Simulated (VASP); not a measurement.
Wanted: the native input for a VASP 6.6.1 run.

```
Task                   : single point
Functional             : PBEsol
Potentials or basis    : VASP PAW PBE potentials, release 64 (Al, Co)
Cutoff                 : 520 eV
k mesh                 : 18 × 18 × 18
Occupations            : gaussian, width 0.1 eV
Spin                   : no spin polarisation
Dipole correction      : no
Further INCAR settings : ALGO = Fast; EDIFF = 1e-06; NBANDS = 13
```

The structure of AlCo lies in POSCAR:

```
AlCo
1.0
    2.9072631039      0.0000000000      0.0000000000
    0.0000000000      2.9072631039      0.0000000000
    0.0000000000      0.0000000000      2.7642806734
Al Co
1 1
Direct
    0.0000000000      0.0000000000      0.0000000000
    0.5000000000      0.5000000000      0.5000000000
```

This cell differs from its parent crystal: biaxial strain in the a-b plane: +3.0 %, then relaxed in part.

One way to write it, as run:

INCAR

```
SYSTEM = AlCo
  PREC = Accurate
  ENCUT = 520
  EDIFF = 1E-6
  ISMEAR = 0
  SIGMA = 0.1
  LREAL = .FALSE.
  LASPH = .TRUE.
  NELM = 100
  ALGO = Fast
  ISIF = 2
  LWAVE = .FALSE.
  LCHARG = .FALSE.
  GGA = PS
  NBANDS = 13
```

KPOINTS

```
regular mesh
0
G
  18 18 18
  0 0 0
```

Potentials or basis: VASP PAW PBE potentials, release 64 (Al, Co).

Command:

```console
$ cat potpaw_PBE.64/Al/POTCAR potpaw_PBE.64/Co/POTCAR > POTCAR
$ mpirun -np 1 vasp_std > vasp.out
```

Results of the run:

```
Pressure               : -6.5 GPa
Band gap on the k mesh : zero (bands 6 and 7 overlap by 2.68 eV)
```

Caveat: the cell differs from its parent crystal (biaxial strain in the a-b plane: +3.0 %, then relaxed in part); the cell stands under tension; the PAW data sets were made with another functional, which shifts forces and pressure a little; the run has no spin polarisation.

Run time: 2.5 min on 1 thread of AMD EPYC 7R43 64-Core Processor (Zen 3) (shared host), peak memory 0.25 GiB.
